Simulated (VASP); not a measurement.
The system is Rh.

```
Rh
1.0
     0.00000    1.90148    1.90148
     1.90148    0.00000    1.90148
     1.90148    1.90148    0.00000
Rh
1
Cartesian
  0.0000 0.0000 0.0000
```

- Program: VASP 6.6.1
- Task: relaxation of cell and atoms
- Functional: LDA
- Potentials or basis: VASP PAW LDA potentials, release 64 (Rh_pv)
- Cutoff: 500 eV
- k mesh: 17 × 17 × 17
- Occupations: fermi-dirac, width 0.05 eV
- Spin: no spin polarisation

At the start: pressure -10.4 GPa; volume 13.75 Å³/atom.

Task: Where does the relaxation end?

Result: Over 7 steps the energy falls by 16.4 meV/atom and the volume is 13.26 Å³/atom (-3.5 %); space group Fm-3m (No. 225, to 0.1 Å) before and after.

The path:
| step | energy change (eV) | largest force (eV/Å) | pressure (GPa) | volume (Å³) |
| --- | --- | --- | --- | --- |
| 1 | 0.0000 | 0.0000 | -10.39 | 13.75 |
| 2 | 0.1157 | 0.0000 | 38.46 | 12.05 |
| 3 | -0.0164 | 0.0000 | -0.41 | 13.28 |
| 4 | -0.0164 | 0.0000 | -0.07 | 13.26 |
| 5 | -0.0164 | 0.0000 | 0.16 | 13.26 |
| 6 | -0.0164 | 0.0000 | -0.35 | 13.28 |
| 7 | -0.0164 | 0.0000 | 0.00 | 13.26 |

Final structure:
```
CELL_PARAMETERS angstrom
0.00000 1.87872 1.87872
1.87872 0.00000 1.87872
1.87872 1.87872 0.00000
ATOMIC_POSITIONS crystal
Rh 0.00000 0.00000 0.00000
```

The LDA cell relaxation behind this took 67 s (wall time) on one MPI rank of Intel Xeon 8481C. Command: `mpirun -np 1 vasp_std > vasp.out`. The host was shared with other jobs.
